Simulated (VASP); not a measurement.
# BaTiO3 (Amm2) in VASP: electric field gradients with PBE

Aim: the electric field gradients of BaTiO3 with PBE.

Program: VASP 6.6.1. These are calculated values, not measurements. Logs are shortened: lines on timing, memory, paths and dates and some standing lists are left out, and cuts for length are marked.

## 1. The cell of the first run

The structure is orthorhombic, space group Amm2 (No. 38). Conventional cell: a = 3.972 Å, b = 5.782 Å, c = 5.833 Å, α = 90.00°, β = 90.00°, γ = 90.00°. Within 3.7 Å of Ba (site symmetry mm2) lie 12 O at 2.77 to 3.06 Å and 8 Ti at 3.45 to 3.61 Å. Within 2.4 Å of Ti (site symmetry mm2) lie 6 O at 1.85 to 2.27 Å. O (site symmetry mm2) has 2 Ti at 2.00 Å within 2.6 Å. Within 2.4 Å of O (site symmetry m) lie 2 Ti at 1.85 to 2.27 Å.

## 2. Electric field gradients, PBE

Contents of INCAR:

```
ALGO = Normal ; EDIFF = 1E-8
ENCUT = 1000 ; GGA = PE
GGA_COMPAT = F ; ISIF = 2
ISMEAR = 0 ; LASPH = T
LCHARG = F ; LEFG = T
LREAL = F ; LWAVE = F
NBANDS = 28 ; NELM = 120
PREC = Accurate ; SIGMA = 0.01
```

Contents of KPOINTS:

```
k-points
0
Gamma
  8 8 8
```

Contents of POSCAR:

```
BaTiO3
1.0
    3.9715402874      0.0000000000      0.0000000000
    0.0000000000      2.8910421960      2.9165474356
    0.0000000000     -2.8910421960      2.9165474356
Ba Ti O
1 1 3
Direct
    0.0000000000      0.0117485423      0.0117485423
    0.5000000000      0.5279831316      0.5279831316
    0.0000000000      0.4873187740      0.4873187740
    0.5000000000      0.4933725716      0.9764569805
    0.5000000000      0.9764569805      0.4933725716
```

Potentials or basis: VASP PAW PBE potentials, release 64 (Ba_sv, Ti_sv, O_h).

Started as:

```
$ cat potpaw_PBE.64/Ba_sv/POTCAR potpaw_PBE.64/Ti_sv/POTCAR potpaw_PBE.64/O_h/POTCAR > POTCAR
$ mpirun -np 1 vasp_std > vasp.out
```

OUTCAR:

```text
EDIFF = 1E-8
   ENCUT = 1000
   GGA = PE
   ISIF = 2
   ISMEAR = 0
   LASPH = T
   LREAL = F
   NELM = 120
   PREC = Accurate

 ion  position               nearest neighbor table
   1  0.000  0.012  0.012-   3 2.77   4 2.81   5 2.81   4 2.81   5 2.81   3 2.89   3 2.89   5 2.92
                             4 2.92   5 2.92   4 2.92   3 3.06   2 3.45   2 3.45   2 3.51   2 3.51
   2  0.500  0.528  0.528-   4 1.85   5 1.85   3 2.00   3 2.00   1 3.45   1 3.45   1 3.51   1 3.51
                             1 3.51   1 3.51   1 3.61   1 3.61
   3  0.000  0.487  0.487-   2 2.00   2 2.00   1 2.77   1 2.89   1 2.89   1 3.06
   4  0.500  0.493  0.976-   2 1.85   1 2.81   1 2.81   1 2.92   1 2.92
   5  0.500  0.976  0.493-   2 1.85   1 2.81   1 2.81   1 2.92   1 2.92

  LATTYP: Found a base centered orthorhombic cell.
 ALAT       =     5.7820843920
 B/A-ratio  =     1.0088221610
 C/A-ratio  =     0.6868699967

  Lattice vectors:

 A1 = (   0.0000000000,   2.8910421960,  -2.9165474356)
 A2 = (   0.0000000000,   2.8910421960,   2.9165474356)
 A3 = (   3.9715402874,   0.0000000000,   0.0000000000)

Analysis of symmetry for initial positions (statically):
=====================================================================
 Subroutine PRICEL returns:
 Original cell was already a primitive cell.

 Routine SETGRP: Setting up the symmetry group for a
 base centered orthorhombic supercell.

 Subroutine GETGRP returns: Found  4 space group operations
 (whereof  4 operations were pure point group operations)
 out of a pool of  8 trial point group operations.

The static configuration has the point symmetry C_2v.

Analysis of symmetry for dynamics (positions and initial velocities):
=====================================================================
 Subroutine PRICEL returns:
 Original cell was already a primitive cell.

 Routine SETGRP: Setting up the symmetry group for a
 base centered orthorhombic supercell.

 Subroutine GETGRP returns: Found  4 space group operations
 (whereof  4 operations were pure point group operations)
 out of a pool of  8 trial point group operations.

The dynamic configuration has the point symmetry C_2v.

 Subroutine INISYM returns: Found  4 space group operations
 (whereof  4 operations are pure point group operations),
 and found     1 'primitive' translations

----------------------------------------------------------------------------------------

                                     Primitive cell

  volume of cell :      66.9750

  direct lattice vectors                    reciprocal lattice vectors
     3.971540287  0.000000000  0.000000000     0.251791478  0.000000000  0.000000000
     0.000000000  2.891042196  2.916547436     0.000000000  0.172948012  0.171435580
     0.000000000 -2.891042196  2.916547436     0.000000000 -0.172948012  0.171435580

  length of vectors
     3.971540287  4.106625613  4.106625613     0.251791478  0.243518321  0.243518321

  position of ions in fractional coordinates (direct lattice)
     0.000000000  0.011748542  0.011748542
     0.500000000  0.527983132  0.527983132
     0.000000000  0.487318774  0.487318774
     0.500000000  0.493372572  0.976456980
     0.500000000  0.976456980  0.493372572

  ion indices of the primitive-cell ions
   primitive index   ion index
                 1           1
                 2           2
                 3           3
                 4           4
                 5           5

----------------------------------------------------------------------------------------

 KPOINTS: k-points

Automatic generation of k-mesh.
 Grid dimensions read from file:
 generate k-points for:    8    8    8

 Generating k-lattice:

  Cartesian coordinates                     Fractional coordinates (reciprocal lattice)
     0.031473935  0.000000000  0.000000000     0.125000000  0.000000000  0.000000000
[... 47 lines left out ...]
   NGX,Y,Z   is equivalent  to a cutoff of  17.58, 17.00, 17.00 a.u.
   NGXF,Y,Z  is equivalent  to a cutoff of  35.16, 34.01, 34.01 a.u.
 SYSTEM =  unknown system
   PREC   = accura    normal or accurate (medium, high low for compatibility)
   ISTART =      0    job   : 0-new  1-cont  2-samecut
   ICHARG =      2    charge: 1-file 2-atom 10-const
   ISPIN  =      1    spin polarized calculation?
   LNONCOLLINEAR =      F non collinear calculations
   LSORBIT =      F    spin-orbit coupling
   LASPH  =      T    aspherical Exc in radial PAW
   ENCUT  = 1000.0 eV  73.50 Ry    8.57 a.u.  10.24 10.59 10.59*2*pi/ulx,y,z
   NELM   =    120;   NELMIN=  2; NELMDL= -5     # of ELM steps
   EDIFF  = 0.1E-07   stopping-criterion for ELM
   LREAL  =      F    real-space projection
   EDIFFG = 0.1E-06   stopping-criterion for IOM
   NSW    =      0    number of steps for IOM
   IBRION =     -1    ionic relax: 0-MD 1-quasi-New 2-CG
   NFREE  =      0    steps in history (QN), initial steepest desc. (CG)
   ISIF   =      2    stress and relaxation
   ISYM   =      2    0-nonsym 1-usesym 2-fastsym
   POTIM  = 0.5000    time-step for ionic-motion
   TEBEG  =    0.0;   TEEND  =   0.0 temperature during run
   PSTRESS=    0.0 pullay stress
   NELECT =      40.0000    total number of electrons
   NUPDOWN=      -1.0000    fix difference up-down
   EMIN   =  10.00;   EMAX   =-10.00  energy-range for DOS
   EFERMI =   0.00;   METHOD = LEGACY
   ISMEAR =     0;   SIGMA  =   0.01  broadening in eV -4-tet -1-fermi 0-gaus
   EFERMI_NEDOS =   21; number of points for ismear=-14 and -15
   IALGO  =     38    algorithm
   IMIX   =      4    mixing-type and parameters
     AMIX     =   0.40;   BMIX     =  1.00
     AMIX_MAG =   1.60;   BMIX_MAG =  1.00
  volume/ion in A,a.u.               =      13.39        90.39
  Fermi-wavevector in a.u.,A,eV,Ry     =   1.378661  2.605291 25.860660  1.900705
  Thomas-Fermi vector in A             =   2.503702
   LORBIT       =      0    0 simple, 1 ext, 2 COOP (PROOUT), +10 PAW based schemes
   GGA     = PE    functional components
   LHFCALC =     F    Hartree Fock is set to
   AEXX    =    0.0000 exact exchange contribution
   IVDW    =     0    specifies the selected vdW correction
   LEPSILON=     F    determine dielectric tensor
   LRPA    =     F    only Hartree local field effects (RPA)
 non-spin polarized calculation
 Gauss-broadening in eV      SIGMA  =   0.01
  energy-cutoff  :     1000.00
  volume of cell :       66.97
 maximum number of plane-waves:      4838
 NGX is ok and might be reduce to    42

 number of electron      39.9999998 magnetization

 Free energy of the ion-electron system (eV)
  ---------------------------------------------------
  ext. energy  EPLUGINS =         0.00000000
  ---------------------------------------------------
  free energy    TOTEN  =       -40.08223411 eV

  energy without entropy =      -40.08223411  energy(sigma->0) =      -40.08223411

 E-fermi :   3.8990     XC(G=0): -11.0052

 val. band max:        3.8412631080   @ k =   0.5000   0.5000   0.5000
 cond. band min:       6.1956953422   @ k =   0.0000   0.0000   0.0000
 fundamental gap:      2.3544322342
 Fermi energy:         3.8990329126

 k-point     1 :       0.0000    0.0000    0.0000
  band No.  band energies     occupation
      1     -52.5295      2.00000
      2     -28.8116      2.00000
      3     -28.8094      2.00000
      4     -28.7259      2.00000
      5     -21.1378      2.00000
      6     -12.9390      2.00000
[... 733 lines left out ...]
     27      11.7023      0.00000
     28      13.0038      0.00000

 [... further k-points ...]
[... 5 lines left out ...]
  --------------------------------------------------------------------------------------
  -------------------------------------------------------------------------------------
  Total        0.6918299      0.6696770      0.6559724      0.0000000      0.0000000      0.0000000
  in kB       16.5499804     16.0200362     15.6921949      0.0000000      0.0000000      0.0000000
  external PRESSURE =      16.0874039 kB  Pullay stress =       0.0000000 kB

 VOLUME and BASIS-vectors are now :
 -----------------------------------------------------------------------------
  energy-cutoff  :     1000.00
  volume of cell :       66.97
      direct lattice vectors                 reciprocal lattice vectors
     3.971540287  0.000000000  0.000000000     0.251791478  0.000000000  0.000000000
     0.000000000  2.891042196  2.916547436     0.000000000  0.172948012  0.171435580
     0.000000000 -2.891042196  2.916547436     0.000000000 -0.172948012  0.171435580

 POSITION                                       TOTAL-FORCE (eV/Angst)
 -----------------------------------------------------------------------------------
      0.00000      0.00000      0.06853         0.000000      0.000000     -0.047602
      1.98577      0.00000      3.07978         0.000000      0.000000     -0.046986
      0.00000      0.00000      2.84258         0.000000      0.000000      0.019882
      1.98577     -1.39662      4.28683         0.000000     -0.015050      0.037353
      1.98577      1.39662      4.28683         0.000000      0.015050      0.037353
 -----------------------------------------------------------------------------------
    total drift:                                0.000000     -0.000000      0.000178

  FREE ENERGIE OF THE ION-ELECTRON SYSTEM (eV)
  ---------------------------------------------------
  free  energy   TOTEN  =       -40.0822341135 eV

  energy  without entropy=      -40.0822341135  energy(sigma->0) =      -40.08223411

 Electric field gradients (V/A^2)
---------------------------------------------------------------------
 ion       V_xx      V_yy      V_zz      V_xy      V_xz      V_yz
---------------------------------------------------------------------
   1      10.373    -7.702    -2.671    -0.000     0.000    -0.000
   2     -14.203    -4.590    18.793     0.000     0.000     0.000
   3      28.181   -13.218   -14.963     0.000     0.000    -0.000
   4     -10.864     4.817     6.047    -0.000    -0.000   -12.367
   5     -10.864     4.817     6.047    -0.000    -0.000    12.367
---------------------------------------------------------------------

 Electric field gradients after diagonalization (V/A^2)
 (convention: |V_zz| > |V_xx| > |V_yy|)
----------------------------------------------------------------------
 ion       V_xx      V_yy      V_zz     asymmetry (V_yy - V_xx)/ V_zz
----------------------------------------------------------------------
   1      -7.702    -2.671    10.373       0.485
   2     -14.203    -4.590    18.793       0.512
   3     -14.963   -13.218    28.181       0.062
   4     -10.864    -6.950    17.814       0.220
   5     -10.864    -6.950    17.814       0.220
----------------------------------------------------------------------

           NMR quadrupolar parameters

 Cq : quadrupolar parameter    Cq=e*Q*V_zz/h
 eta: asymmetry parameters     (V_yy - V_xx)/ V_zz
 Q  : nuclear electric quadrupole moment in mb (millibarn)
----------------------------------------------------------------------
 ion       Cq(MHz)       eta       Q (mb)
----------------------------------------------------------------------
   1       0.025       0.485       1.000
   2       0.045       0.512       1.000
   3       0.068       0.062       1.000
   4       0.043       0.220       1.000
   5       0.043       0.220       1.000
----------------------------------------------------------------------
```

Run time: 13 min. Hardware: 1 thread of Intel Xeon Platinum 8259CL at 2.50GHz (Skylake/Cascade Lake), shared host; peak memory 0.64 GiB.

Results:

```yaml
Free_energy: -40.0822 eV
Pressure: 1.6 GPa
Largest_force: 0.048 eV/Å
Band_gap_on_the_k_mesh: 2.35 eV (least direct gap 2.90 eV)
Largest_electric_field_gradient_by_atom: Ba +10.4; Ti +18.8; O +28.2, +17.8 (each value once) V/Å²
```

Forces in eV/Å, atoms in the order of the input:
```
Ba   0.000  0.000 -0.048
Ti   0.000  0.000 -0.047
O    0.000  0.000  0.020
O    0.000 -0.015  0.037
O    0.000  0.015  0.037
```

Electric field gradients, principal values (V/Å²):
```
atom    least   middle  greatest (by size)
1 Ba   -2.671   -7.702              10.373
2 Ti   -4.590  -14.203              18.793
 3 O  -13.218  -14.963              28.181
 4 O   -6.950  -10.864              17.814
 5 O   -6.950  -10.864              17.814
```

Caveat: without QUAD_EFG the Cq values of the log hold for a quadrupole moment of 1 mb, not for the nuclei; spin-orbit coupling is left out, which moves the levels of the heavy elements.
